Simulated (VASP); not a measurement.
## BeH2: single point with PBE

The system is BeH2.

```xyz
9
Lattice="4.3769 0.0000 0.0000 -2.1884 3.7905 0.0000 0.0000 0.0000 4.7185" Properties=species:S:1:pos:R:3 pbc="T T T"
Be   -1.0942    1.8952    1.5728
Be    1.0942    1.8952    3.1457
Be    2.1884    0.0000    0.0000
H     2.1884    2.3331    2.3593
H     0.0000    1.4573    2.3593
H     3.1148    0.7287    0.7864
H    -0.9263    3.0618    0.7864
H     1.2621    0.7287    3.9321
H     0.9263    3.0618    3.9321
```

The cell was generated, and may not be a known phase.

| Property | Result |
| --- | --- |
| Program | VASP 6.6.1 |
| Task | single point |
| Functional | PBE |
| Potentials or basis | VASP PAW PBE potentials, release 64 (Be, H) |
| Cutoff | 520 eV |
| k mesh | 6 × 6 × 6 |
| Occupations | gaussian, width 0.02 eV |
| Spin | no spin polarisation |
| Dipole correction | no |
| Further INCAR settings | ALGO = Normal; EDIFF = 1e-06; NBANDS = 16 |

```yaml
Pressure: 0.0 GPa
Largest_force: 0.004 eV/Å
Band_gap_on_the_k_mesh: 6.00 eV (least direct gap 6.59 eV)
```

Forces in eV/Å, atoms in the order of the input:
```
Be   0.000  0.000  0.000
Be   0.000  0.000  0.000
Be   0.000  0.000  0.000
H    0.000  0.004  0.000
H    0.000 -0.004  0.000
H    0.004 -0.002  0.000
H   -0.004  0.002  0.000
H   -0.004 -0.002  0.000
H    0.004  0.002  0.000
```

Levels at points of the mesh, in eV from the valence-band top:
| k point | band 4 | band 5 | band 6 | band 7 | band 8 | band 9 |
| --- | --- | --- | --- | --- | --- | --- |
| (0.00, 0.00, 0.00) | -0.82 | -0.82 | -0.33 | 7.51 | 7.51 | 9.16 |
| (0.50, 0.00, 0.00) | -1.02 | -0.71 | -0.64 | 6.39 | 6.45 | 8.03 |
| (0.00, 0.00, 0.50) | -0.30 | -0.30 | 0.00 | 7.02 | 7.02 | 7.57 |
| (0.50, 0.00, 0.50) | -2.04 | -0.83 | -0.60 | 6.00 | 6.44 | 8.55 |

It took 56 s on 1 thread of Oxide Virtual Turin-like Processor, with other jobs on the host, peak memory 0.17 GiB.

A k mesh can miss the band edges.
